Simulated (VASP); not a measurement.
Set up this calculation in VASP 6.6.1, as the native input.

```yaml
Task: single point
Functional: PBE
Potentials_or_basis: VASP PAW PBE potentials, release 64 (Ba_sv, Pt, I)
Cutoff: 500 eV
k_mesh: 3 × 3 × 3
Occupations: gaussian, width 0.2 eV
Spin: no spin polarisation
Dipole_correction: no
Further_INCAR_settings: ALGO = Normal; EDIFF = 1e-06; NBANDS = 38
```

The structure of BaPt4I lies in POSCAR:

```
BaPt4I
1.0
    2.8751714314     -2.9037307043      0.0000000000
    2.8751714314      2.9037307043      0.0000000000
    0.0000000000      0.0000000000     10.0427269678
Ba Pt I
1 4 1
Direct
    0.0000000000      0.0000000000      0.0000000000
    0.5000000000      0.5000000000      0.1263824411
    0.5000000000      0.5000000000      0.8736175589
    0.5000000000      0.5000000000      0.3732938576
    0.5000000000      0.5000000000      0.6267061424
    0.0000000000      0.0000000000      0.5000000000
```

The cell was generated, and may not be a known phase.

These files were run (other wordings do the same):

INCAR

```
  PREC = Accurate
  ENCUT = 500
  EDIFF = 1E-6
  ISMEAR = 0
  SIGMA = 0.2
  LREAL = F
  LASPH = T
  NELM = 120
  ALGO = Normal
  ISIF = 2
  LWAVE = F
  LCHARG = T
  GGA = PE
  LELF = T
  LVHAR = T
  NBANDS = 38
  GGA_COMPAT = F
```

KPOINTS

```
regular mesh
0
Gamma
  3 3 3
```

Potentials or basis: VASP PAW PBE potentials, release 64 (Ba_sv, Pt, I).

The run is started by

```sh
$ cat potpaw_PBE.64/Ba_sv/POTCAR potpaw_PBE.64/Pt/POTCAR potpaw_PBE.64/I/POTCAR > POTCAR
$ mpirun -np 1 vasp_std > vasp.out
```

Results of the run:

The pressure is 0.3 GPa and the largest force is 0.155 eV/Å. The band gap on the k mesh is zero (an odd number of electrons rules out a gap without spin polarisation).

Caveat: the k points lie up to 0.51 Å⁻¹ apart, too coarse for converged energies and pressures of a metal; spin-orbit coupling is left out, which moves the levels of the heavy elements.

Run time: 82 s on 1 thread of Intel(R) Xeon(R) Processor (Emerald Rapids) (shared host), peak memory 0.27 GiB.
